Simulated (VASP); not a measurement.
## MgS: G0W0 quasiparticle levels with PBEsol

Crystal: MgS.

```xyz
2
Lattice="0.0000 2.8331 2.8331 2.8331 0.0000 2.8331 2.8331 2.8331 0.0000" Properties=species:S:1:pos:R:3 pbc="T T T"
Mg    0.0000    0.0000    0.0000
S     4.2497    4.2497    4.2497
```

```
Program                         : VASP 6.6.1
Task                            : G0W0 quasiparticle levels
Functional                      : PBEsol
Potentials or basis             : VASP PAW PBE potentials, release 64 (Mg_GW, S_GW)
Cutoff                          : 500 eV
k mesh                          : 4 × 4 × 4
Occupations                     : gaussian, width 0.01 eV
Spin                            : no spin polarisation
Dipole correction               : no
GW scheme                       : G0W0
GW iterations                   : 1
Cutoff of the response function : 150
Frequency points                : 96
Empty bands                     : 60
Further INCAR settings          : ALGO = EVGW0; EDIFF = 1e-08; NBANDS = 64
```

```json
{"Quasiparticle gap": "4.90 eV", "Least direct quasiparticle gap": "4.90 eV", "Band gap of the starting levels on the mesh": "3.28 eV", "Least direct gap of the starting levels on the mesh": "3.28 eV"}
```

Run time: 100 s on 1 thread of Intel(R) Xeon(R) Platinum 8559C (Emerald Rapids), on a shared host, peak memory 0.43 GiB.

Caveat: the k points lie up to 0.48 Å⁻¹ apart; bands, screening cutoff and mesh are small and nothing is extrapolated, so the quasiparticle values aren't converged.
